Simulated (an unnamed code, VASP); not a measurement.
# LiMgBN2 in VASP and in the unnamed code

```
Li Mg B N
1.0
    -1.86606    1.86606    4.38379
     1.86606   -1.86606    4.38379
     1.86606    1.86606   -4.38379
Li Mg B N
1 1 1 2
Direct
  0.25000 0.75000 0.50000
  0.75000 0.25000 0.50000
  0.50000 0.50000 0.00000
  0.65089 0.65089 0.00000
  0.34911 0.34911 0.00000
```

Alike in both runs: task single point; functional r2SCAN; k mesh 8 × 8 × 8; no spin polarisation.

|  | VASP | unnamed code |
| --- | --- | --- |
| version | VASP 6.6.1 | unnamed code |
| potentials or method | VASP PAW PBE potentials, release 64 (Li_sv, Mg, B, N) | plane waves, PAW |
| plane-wave cutoff (eV) | 520 | 500 |
| occupations | gaussian, width 0.01 eV | fixed |
| valence electrons in the cell | 18 | 26 |

```tsv
	VASP	unnamed code	unnamed code less VASP
gap on the k mesh at the Fermi level (eV)	3.06	3.05	-0.006
rms of the force components (eV/Å)	0.203	0.199	-0.0045
```

VASP's potentials were made for PBE, not for r2SCAN. Atom by atom the forces differ by 0.004 eV/Å (rms over components). VASP's potentials hold 18 valence electrons a cell and the unnamed code's 26, so a difference there can come from the potentials and not from the codes.

Noted on VASP's run: the cutoff is under 1.25 times that of the potentials, so the pressure is a little rough.

Time and hardware:

- unnamed code: 9.6 s of wall time on 2 threads of an Arm Neoverse V2, started by `dft run input.yaml --threads 2 --pin off --max-ram 3686MiB --backend cpu --events-out ev --progress --plain --runs-dir out`.

Each run was timed once on a host shared with other jobs, which can slow it. A run may also have computed things that aren't shown. The unnamed code was a development build. These times show the scale of the cost.
